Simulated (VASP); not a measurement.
## Pb: single point with B3LYP

Pb:

```xyz
1
Lattice="-2.0185 2.0185 2.0185 2.0185 -2.0185 2.0185 2.0185 2.0185 -2.0185" Properties=species:S:1:pos:R:3 pbc="T T T"
Pb    0.0000    0.0000    0.0000
```

This isn't the form of Pb at room conditions, which is fcc.

```yaml
Program: VASP 6.6.1
Task: single point
Functional: B3LYP
Potentials_or_basis: VASP PAW PBE potentials, release 64 (Pb_d)
Cutoff: 400 eV
k_mesh: 5 × 5 × 5
Occupations: fermi-dirac, width 0.05 eV
Spin: no spin polarisation
Dipole_correction: no
Grid_for_exact_exchange_PRECFOCK: Normal
Further_INCAR_settings: ALGO = Normal; EDIFF = 1e-06; NBANDS = 13
Share_of_exact_exchange: 0.2
```

* Pressure: 1.6 GPa
* Band gap on the k mesh: zero (bands 7 and 8 overlap by 9.52 eV)

Levels at points of the mesh, in eV from the Fermi level:
| k point | band 3 | band 4 | band 5 | band 6 | band 7 | band 8 | band 9 | band 10 | band 11 | band 12 |
| --- | --- | --- | --- | --- | --- | --- | --- | --- | --- | --- |
| (0.00, 0.00, 0.00) | -18.93 | -18.73 | -18.73 | -12.65 | 7.65 | 7.65 | 7.65 | 11.97 | 12.11 | 12.11 |

Run time: 12 min on 1 thread of Intel Xeon 8259CL, on a shared host, peak memory 0.11 GiB.

Caveat: the k points lie up to 0.44 Å⁻¹ apart, too coarse for converged energies and pressures of a metal; the PAW data sets were made with another functional, which shifts forces and pressure a little; spin-orbit coupling is left out, which moves the levels of the heavy elements.
